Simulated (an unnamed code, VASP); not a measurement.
**One calculation of ZnSe, two programs**

The input INCAR:

```
ALGO = Normal ; EDIFF = 1E-6
ENCUT = 520 ; GGA = PE
ISIF = 2 ; ISMEAR = 0
LASPH = T ; LCHARG = F
LREAL = F ; LWAVE = F
NBANDS = 36 ; NELM = 60
PREC = Accurate ; SIGMA = 0.05
```

KPOINTS

```
k-points
0
Gamma
  12 12 4
```

POSCAR

```
ZnSe
1.0
    4.0530231346      0.0000000000      0.0000000000
   -2.0265115673      3.5100209967      0.0000000000
    0.0000000000      0.0000000000      9.9278385955
Zn Se
3 3
Direct
    0.0000000000      0.0000000000      0.0000000000
    0.3333333333      0.6666666667      0.3333333333
    0.6666666667      0.3333333333      0.6666666667
    0.6666666667      0.3333333333      0.4166666667
    0.3333333333      0.6666666667      0.0833333333
    0.0000000000      0.0000000000      0.7500000000
```

Input for the unnamed code:

```yaml
crystal:
  lattice:
    - [4.0530231274, 0.0, 0.0]
    - [-2.0265115637, 3.5100209904, 0.0]
    - [0.0, 0.0, 9.9278385777]
  atoms:
    - { symbol: Zn, position: [0.0, 0.0, 0.0] }
    - { symbol: Se, position: [0.6666666667, 0.3333333333, 0.4166666667] }
    - { symbol: Se, position: [0.3333333333, 0.6666666667, 0.0833333333] }
    - { symbol: Zn, position: [0.3333333333, 0.6666666667, 0.3333333333] }
    - { symbol: Zn, position: [0.6666666667, 0.3333333333, 0.6666666667] }
    - { symbol: Se, position: [0.0, 0.0, 0.75] }
basis:
  ecutwfc: 420
kpoints:
  mp_grid: { grid: [12, 12, 4] }
hamiltonian:
  xc: pbe
scf:
  occupations: { method: gaussian, width: 0.05 }
output:
  forces: true
  stress: true
  eigenvalues: true
```

Alike in both runs: task single point; functional PBE; k mesh 12 × 12 × 4; occupations gaussian, width 0.05 eV; no spin polarisation.

```csv
,VASP,unnamed code
version,VASP 6.6.1,unnamed code
potentials or method,"VASP PAW PBE potentials, release 64 (Zn, Se), cutoff 520 eV","scalar-relativistic, plane waves, PAW"
valence electrons in the cell,54,84
```

|  | VASP | unnamed code | unnamed code less VASP |
| --- | --- | --- | --- |
| gap on the k mesh at the Fermi level (eV) | 1.16 | 1.15 | -0.001 |
| least direct gap on the mesh (eV) | 1.16 | 1.15 | -0.001 |
| pressure (GPa) | 0.2 | 0.0 | -0.20 |

The functional is the same, so the differences come from potentials, cutoffs and numerics. VASP's potentials hold 54 valence electrons a cell and the unnamed code's 84, so a difference there can come from the potentials and not from the codes.

How long it took:

|  | unnamed code | VASP |
| --- | --- | --- |
| wall time | 14 s | not given |
| run on | 2 threads | 1 core |
| processor | Intel Xeon Platinum 8488C (Sapphire Rapids) | Intel Xeon 8259CL |
| launch command | `dft run input.yaml --threads 2 --pin off --max-ram 5120MiB --backend cpu --events-out ev --progress --plain --runs-dir out` | `mpirun -np 1 vasp_std > vasp.out` |

Each time is that of a single run on a host shared with other jobs, which can slow it. A run may also have computed things that aren't shown. The unnamed code was a development build.
